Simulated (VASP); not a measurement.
# CsHS (P1) in VASP: further runs

The runs below take CsHS through single point, with PBEsol.

All numbers are computed with VASP 6.6.1; they aren't measurements. Logs are shortened: lines on timing, memory, paths and dates and some standing lists are left out, and cuts for length are marked.

### Step 1. The cell of the first run

The typed cell holds 24 atoms: a = 8.476 Å, b = 8.476 Å, c = 9.346 Å, α = 90.00°, β = 90.00°, γ = 90.00°.

### Step 2. Single point, PBEsol

INCAR reads:

```
SYSTEM = CsHS
PREC     = Accurate       ! precision mode
ENCUT    = 520            ! plane-wave cutoff, eV
EDIFF    = 1E-6           ! SCF threshold, eV
ISMEAR   = -1             ! smearing method
SIGMA    = 0.002          ! smearing width, eV
LREAL    = Auto         
LASPH    = .TRUE.         ! aspherical terms in the spheres
NELM     = 60             ! most SCF steps
ALGO     = Normal         ! electronic algorithm
ISIF     = 2              ! what is computed and relaxed
LWAVE    = .FALSE.        ! write WAVECAR
LCHARG   = .TRUE.         ! write CHGCAR
GGA      = PS             ! functional
LELF     = .TRUE.         ! ELF
LVHAR    = .TRUE.       
NBANDS   = 82             ! bands
```

KPOINTS reads:

```
regular mesh
0
G
  1 1 1
  0 0 0
```

POSCAR reads:

```
CsHS
1.0
    8.4761210000      0.0000000000      0.0000000000
    0.0000000000      8.4761210000      0.0000000000
    0.0000000000      0.0000000000      9.3461460000
Cs H S
8 8 8
Direct
    0.5167930000      0.0423778754      0.2320849685
   -0.0169771054     -0.0079281549      0.2385475254
   -0.0262148216     -0.0589656519      0.6393330470
   -0.0283266367      0.5227391162      0.3186019136
    0.0429205765      0.5333099893      0.8347183962
    0.5082985484      0.5418280367      0.8586319965
    0.5279183721      0.4737898385      0.2701220375
    0.4500171718     -0.0194428560      0.6401141176
    0.2029466073      0.1953487922      0.0636519053
    0.4091966125      0.7269716891      0.4650687032
    0.1959858761      0.7956233754      0.0112559765
    0.3641524230      0.5072131462      0.5797683880
    0.7519831300      0.5357875377      0.5835881442
    0.7086260331      0.2580779581     -0.1311556657
    0.6356091424      0.2424104139      0.5713050064
    0.8060526743      0.8171780464     -0.0632132218
    0.7813243818      0.1580675878     -0.0270592820
    0.2038078503      0.2964681604      0.1689359443
    0.3268594207      0.3581827112      0.6018737563
    0.7680635989      0.2091522761      0.4963436266
    0.2930939754      0.7659753795      0.3652414589
    0.6893011556      0.6971821190      0.5513716563
    0.7838373237      0.7098766051      0.0443177327
    0.2656639753      0.8893690876     -0.0930543991
```

Potentials or basis: VASP PAW PBE potentials, release 64 (Cs_sv, H, S).

The run is started by

```
cat potpaw_PBE.64/Cs_sv/POTCAR potpaw_PBE.64/H/POTCAR potpaw_PBE.64/S/POTCAR > POTCAR
mpirun -np 1 vasp_gam > vasp.out
```

OUTCAR:

```text
SYSTEM = CsHS
   PREC = Accurate
   ENCUT = 520
   EDIFF = 1E-6
   ISMEAR = -1
   LREAL = Auto
   LASPH = .TRUE.
   NELM = 60
   ISIF = 2
   GGA = PS

 ion  position               nearest neighbor table
   1  0.517  0.042  0.232-
   2  0.983  0.992  0.239-
   3  0.974  0.941  0.639-
   4  0.972  0.523  0.319-
   5  0.043  0.533  0.835-
   6  0.508  0.542  0.859-
   7  0.528  0.474  0.270-
   8  0.450  0.981  0.640-
   9  0.203  0.195  0.064-  18 1.30
  10  0.409  0.727  0.465-  21 1.40
  11  0.196  0.796  0.011-  24 1.39
  12  0.364  0.507  0.580-  19 1.32
  13  0.752  0.536  0.584-  22 1.50
  14  0.709  0.258  0.869-  17 1.43
[... 8 lines left out ...]
  23  0.784  0.710  0.044-  16 1.37
  24  0.266  0.889  0.907-  11 1.39

  LATTYP: Found a simple tetragonal cell.
 ALAT       =     8.4761210000
 C/A-ratio  =     1.1026442402

  Lattice vectors:

 A1 = (   8.4761210000,   0.0000000000,   0.0000000000)
 A2 = (   0.0000000000,   8.4761210000,   0.0000000000)
 A3 = (   0.0000000000,   0.0000000000,   9.3461460000)

Analysis of symmetry for initial positions (statically):
=====================================================================
 Subroutine PRICEL returns:
 Original cell was already a primitive cell.

 Routine SETGRP: Setting up the symmetry group for a
 simple tetragonal supercell.

 Subroutine GETGRP returns: Found  1 space group operations
 (whereof  1 operations were pure point group operations)
 out of a pool of 16 trial point group operations.

The static configuration has the point symmetry C_1 .

Analysis of symmetry for dynamics (positions and initial velocities):
=====================================================================
 Subroutine PRICEL returns:
 Original cell was already a primitive cell.

 Routine SETGRP: Setting up the symmetry group for a
 simple tetragonal supercell.

 Subroutine GETGRP returns: Found  1 space group operations
 (whereof  1 operations were pure point group operations)
 out of a pool of 16 trial point group operations.

The dynamic configuration has the point symmetry C_1 .

 Subroutine INISYM returns: Found  1 space group operations
 (whereof  1 operations are pure point group operations),
 and found     1 'primitive' translations

----------------------------------------------------------------------------------------

                                     Primitive cell

  volume of cell :     671.4704

  direct lattice vectors                    reciprocal lattice vectors
     8.476121000  0.000000000  0.000000000     0.117978495  0.000000000  0.000000000
     0.000000000  8.476121000  0.000000000     0.000000000  0.117978495  0.000000000
     0.000000000  0.000000000  9.346146000     0.000000000  0.000000000  0.106995975

  length of vectors
     8.476121000  8.476121000  9.346146000     0.117978495  0.117978495  0.106995975

  position of ions in fractional coordinates (direct lattice)
     0.516793000  0.042377875  0.232084968
     0.983022895  0.992071845  0.238547525
     0.973785178  0.941034348  0.639333047
     0.971673363  0.522739116  0.318601914
     0.042920577  0.533309989  0.834718396
     0.508298548  0.541828037  0.858631997
[... 16 lines left out ...]
     0.783837324  0.709876605  0.044317733
     0.265663975  0.889369088  0.906945601

  ion indices of the primitive-cell ions
   primitive index   ion index
                 1           1
                 2           2
                 3           3
                 4           4
                 5           5
                 6           6
[... 16 lines left out ...]
                23          23
                24          24

----------------------------------------------------------------------------------------

 KPOINTS: regular mesh

Automatic generation of k-mesh.
 Grid dimensions read from file:
 generate k-points for:    1    1    1

 Generating k-lattice:

  Cartesian coordinates                     Fractional coordinates (reciprocal lattice)
     0.117978495  0.000000000  0.000000000     1.000000000  0.000000000  0.000000000
     0.000000000  0.117978495  0.000000000     0.000000000  1.000000000  0.000000000
     0.000000000  0.000000000  0.106995975     0.000000000  0.000000000  1.000000000

  Length of vectors
     0.117978495  0.117978495  0.106995975

  Shift w.r.t. Gamma in fractional coordinates (k-lattice)
     0.000000000  0.000000000  0.000000000

 Subroutine IBZKPT returns following result:
 ===========================================

 Found      1 irreducible k-points:

 Following reciprocal coordinates:
            Coordinates               Weight
  0.000000  0.000000  0.000000      1.000000
   k-points           NKPTS =      1   k-points in BZ     NKDIM =      1   number of bands    NBANDS=     82
   number of dos      NEDOS =    301   number of ions     NIONS =     24
   total plane-waves  NPLWV = 286720
   dimension x,y,z NGX =    64 NGY =   64 NGZ =   70
   dimension x,y,z NGXF=   128 NGYF=  128 NGZF=  140
   ions per type =               8   8   8
   NGX,Y,Z   is equivalent  to a cutoff of  12.55, 12.55, 12.45 a.u.
   NGXF,Y,Z  is equivalent  to a cutoff of  25.11, 25.11, 24.90 a.u.
 SYSTEM =  CsHS
   PREC   = accura    normal or accurate (medium, high low for compatibility)
   ISTART =      0    job   : 0-new  1-cont  2-samecut
   ICHARG =      2    charge: 1-file 2-atom 10-const
   ISPIN  =      1    spin polarized calculation?
   LNONCOLLINEAR =      F non collinear calculations
   LSORBIT =      F    spin-orbit coupling
   LASPH  =      T    aspherical Exc in radial PAW
   ENCUT  =  520.0 eV  38.22 Ry    6.18 a.u.  15.76 15.76 17.38*2*pi/ulx,y,z
   NELM   =     60;   NELMIN=  2; NELMDL= -5     # of ELM steps
   EDIFF  = 0.1E-05   stopping-criterion for ELM
   LREAL  =      T    real-space projection
   EDIFFG = 0.1E-04   stopping-criterion for IOM
   NSW    =      0    number of steps for IOM
   IBRION =     -1    ionic relax: 0-MD 1-quasi-New 2-CG
   NFREE  =      0    steps in history (QN), initial steepest desc. (CG)
   ISIF   =      2    stress and relaxation
   ISYM   =      2    0-nonsym 1-usesym 2-fastsym
   POTIM  = 0.5000    time-step for ionic-motion
   TEBEG  =    0.0;   TEEND  =   0.0 temperature during run
   PSTRESS=    0.0 pullay stress
   NELECT =     128.0000    total number of electrons
   NUPDOWN=      -1.0000    fix difference up-down
   EMIN   =  10.00;   EMAX   =-10.00  energy-range for DOS
   EFERMI =   0.00;   METHOD = LEGACY
   ISMEAR =    -1;   SIGMA  =   0.00  broadening in eV -4-tet -1-fermi 0-gaus
   EFERMI_NEDOS =   21; number of points for ismear=-14 and -15
   IALGO  =     38    algorithm
   IMIX   =      4    mixing-type and parameters
     AMIX     =   0.40;   BMIX     =  1.00
     AMIX_MAG =   1.60;   BMIX_MAG =  1.00
  volume/ion in A,a.u.               =      27.98       188.80
  Fermi-wavevector in a.u.,A,eV,Ry     =   0.942184  1.780470 12.078045  0.887711
  Thomas-Fermi vector in A             =   2.069769
   LORBIT       =      0    0 simple, 1 ext, 2 COOP (PROOUT), +10 PAW based schemes
   GGA     = PS    functional components
   LHFCALC =     F    Hartree Fock is set to
   AEXX    =    0.0000 exact exchange contribution
   IVDW    =     0    specifies the selected vdW correction
   LEPSILON=     F    determine dielectric tensor
   LRPA    =     F    only Hartree local field effects (RPA)
 non-spin polarized calculation
  energy-cutoff  :      520.00
  volume of cell :      671.47
 maximum number of plane-waves:      9062
 NGX is ok and might be reduce to    64
   NGX = 31   NGY = 31   NGZ = 35

 number of electron     128.0000002 magnetization

 Free energy of the ion-electron system (eV)
  ---------------------------------------------------
  ext. energy  EPLUGINS =         0.00000000
  ---------------------------------------------------
  free energy    TOTEN  =       -85.08705864 eV

  energy without entropy =      -85.08705864  energy(sigma->0) =      -85.08705864

 E-fermi :   0.6824     XC(G=0):  -7.8917

 val. band max:        0.6118933534   @ k =   0.0000   0.0000   0.0000
 cond. band min:       3.2089850634   @ k =   0.0000   0.0000   0.0000
 fundamental gap:      2.5970917100
 Fermi energy:         0.6823742652

 k-point     1 :       0.0000    0.0000    0.0000
  band No.  band energies     occupation
      1     -20.5590      2.00000
      2     -20.5045      2.00000
      3     -20.4201      2.00000
      4     -20.3984      2.00000
      5     -20.3014      2.00000
      6     -20.2456      2.00000
[... 68 lines left out ...]
     75       5.1260      0.00000
     76       5.1705      0.00000
 [bands above 76 left out]

------------------------ aborting loop because EDIFF is reached ----------------------------------------

  FORCE on cell =-STRESS in cart. coord.  units (eV):
  Direction    XX          YY          ZZ          XY          YZ          ZX
  --------------------------------------------------------------------------------------
  -------------------------------------------------------------------------------------
  Total        4.3131679      3.7128692      1.8681809      3.2103719      2.8292819     -0.4829801
  in kB       10.2915334      8.8591770      4.4576161      7.6601818      6.7508731     -1.1524257
  external PRESSURE =       7.8694422 kB  Pullay stress =       0.0000000 kB

 VOLUME and BASIS-vectors are now :
 -----------------------------------------------------------------------------
  energy-cutoff  :      520.00
  volume of cell :      671.47
      direct lattice vectors                 reciprocal lattice vectors
     8.476121000  0.000000000  0.000000000     0.117978495  0.000000000  0.000000000
     0.000000000  8.476121000  0.000000000     0.000000000  0.117978495  0.000000000
     0.000000000  0.000000000  9.346146000     0.000000000  0.000000000  0.106995975

 POSITION                                       TOTAL-FORCE (eV/Angst)
 -----------------------------------------------------------------------------------
      4.38040      0.35920      2.16910         0.077236     -0.136664     -0.476893
      8.33222      8.40892      2.22950        -0.046603      0.046989     -0.272696
      8.25392      7.97632      5.97530         0.306157      0.148356      0.575891
      8.23602      4.43080      2.97770        -0.029772      0.073939      0.243190
      0.36380      4.52040      7.80140        -0.020489     -0.533326      0.021910
      4.30840      4.59260      8.02490        -0.036725      0.045500      0.096937
[... 16 lines left out ...]
      6.64390      6.01700      0.41420         0.232934      0.215769      0.186306
      2.25180      7.53840      8.47645        -0.583256     -0.724653      0.867449
 -----------------------------------------------------------------------------------
    total drift:                                0.001275     -0.002679     -0.001768

  FREE ENERGIE OF THE ION-ELECTRON SYSTEM (eV)
  ---------------------------------------------------
  free  energy   TOTEN  =       -85.0870586426 eV

  energy  without entropy=      -85.0870586426  energy(sigma->0) =      -85.08705864
```

It took 97 s on 1 thread of Intel Xeon Platinum 8259CL at 2.50GHz (Skylake/Cascade Lake), shared host; peak memory 0.6 GiB.

Results:

```yaml
Free_energy: -85.0871 eV
Pressure: 0.8 GPa
Largest_force: 2.535 eV/Å
Band_gap_on_the_k_mesh: 2.60 eV
```

Forces on the atoms (eV/Å):
```
Cs   0.077 -0.137 -0.477
Cs  -0.047  0.047 -0.273
Cs   0.306  0.148  0.576
Cs  -0.030  0.074  0.243
Cs  -0.020 -0.533  0.022
Cs  -0.037  0.045  0.097
Cs   0.198  0.084  0.212
Cs   0.277  0.466  0.099
H    0.035 -0.917 -1.213
H   -0.436 -0.039 -0.529
H    0.326  0.490 -0.446
H    0.230  0.891 -0.316
H   -0.941  1.997 -0.535
H    0.705 -0.983  1.001
H   -0.121  0.286 -0.027
H   -0.177 -0.072  0.378
S   -0.739  1.060 -1.310
S    0.302  0.771  0.639
S   -0.401 -1.097  0.037
S    0.019  0.322 -0.375
S   -0.039 -0.078  0.589
S    0.864 -2.318  0.554
S    0.233  0.216  0.186
S   -0.583 -0.725  0.867
```

Stress tensor (GPa, compression positive):
```
 1.03  0.77 -0.12
 0.77  0.89  0.68
-0.12  0.68  0.45
```

Caveat: the k points lie up to 0.74 Å⁻¹ apart; the PAW data sets were made with another functional, which shifts forces and pressure a little; spin-orbit coupling is left out, which moves the levels of the heavy elements.

[end of part 1 of 2]
